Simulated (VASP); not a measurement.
Here is a VASP 6.6.1 calculation.

File INCAR:

```
ALGO = Normal ; EDIFF = 1E-6
ENCUT = 600 ; GGA = PE
GGA_COMPAT = False ; ISIF = 2
ISMEAR = 0 ; LASPH = True
LCHARG = False ; LREAL = False
LWAVE = False ; NBANDS = 17
NELM = 120 ; PREC = Accurate
SIGMA = 0.15
```

KPOINTS

```
k-points
0
Gamma
  5 4 3
```

Contents of POSCAR:

```
BiN
1.0
    3.8474052571      0.0000000000      0.0000000000
    0.0000000000      3.4685827964      0.0000000000
    0.0000000000      0.0000000000      3.4133790990
Bi N
1 1
Direct
    0.5000000000      0.0000000000      0.1828379439
    0.5000000000      0.5000000000      0.7577723261
```

Potentials or basis: VASP PAW PBE potentials, release 64 (Bi_d, N).

Run with:

```bash
$ cat potpaw_PBE.64/Bi_d/POTCAR potpaw_PBE.64/N/POTCAR > POTCAR
$ mpirun -np 1 vasp_std > vasp.out
```

(1) Estimate the largest force.

(2) Estimate the pressure.

(3) Predict the band gap on the k mesh.

## Answers

(1) 0.018 eV/Å.

(2) -0.1 GPa.

(3) zero (bands 10 and 11 overlap by 1.27 eV).

Caveat: the k points lie up to 0.61 Å⁻¹ apart, too coarse for converged energies and pressures of a metal; spin-orbit coupling is left out, which moves the levels of the heavy elements; this functional lacks dispersion, which binds the layers, so the pressure and a relaxed spacing across them are unreliable.

Run time: the PBE single point behind this (2 atoms in its input) took 20 s of wall time on one MPI rank of Intel Xeon Platinum 8375C (Ice Lake). The host was shared, so the time is rough.
